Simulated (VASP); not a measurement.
A run of VASP 6.6.1:

File INCAR:

```
ALGO = Normal ; EDIFF = 1E-6
EDIFFG = -0.005 ; ENCUT = 600
IBRION = 2 ; ISIF = 3
ISMEAR = 0 ; LASPH = True
LCHARG = False ; LREAL = False
LWAVE = False ; NELM = 80
NSW = 100 ; PREC = Accurate
SIGMA = 0.02
```

File KPOINTS:

```
k-points
0
Gamma
  6 6 6
```

The input POSCAR:

```
B6As
1.0
    3.0684222178      1.7715543935      3.9649353976
   -3.0684222178      1.7715543935      3.9649353976
    0.0000000000     -3.5431087869      3.9649353976
B As
12 2
Direct
    0.0152897200      0.0152897200      0.3248784800
    0.0152897200      0.3248784800      0.0152897200
    0.8218557000      0.2724864900      0.8218557000
    0.8218557000      0.8218557000      0.2724864900
    0.2724864900      0.8218557000      0.8218557000
    0.7275135100      0.1781443000      0.1781443000
    0.1781443000      0.7275135100      0.1781443000
    0.1781443000      0.1781443000      0.7275135100
    0.9847102800      0.6751215200      0.9847102800
    0.9847102800      0.9847102800      0.6751215200
    0.6751215200      0.9847102800      0.9847102800
    0.3248784800      0.0152897200      0.0152897200
    0.6005523500      0.6005523500      0.6005523500
    0.3994476500      0.3994476500      0.3994476500
```

Potentials or basis: VASP PAW LDA potentials, release 64 (B, As).

The run is started by

```sh
$ cat potpaw_LDA.64/B/POTCAR potpaw_LDA.64/As/POTCAR > POTCAR
$ mpirun -np 1 vasp_std > vasp.out
```

Hardware: 1 thread of Intel(R) Xeon(R) Platinum 8488C (Sapphire Rapids) (shared host).

Question: Estimate the wall time of this run.

Answer: Run time: 12 min on 1 thread of Intel(R) Xeon(R) Platinum 8488C (Sapphire Rapids), with other jobs on the host, peak memory 0.29 GiB. Counts: scf iterations 55, k points 32, ion steps 9.
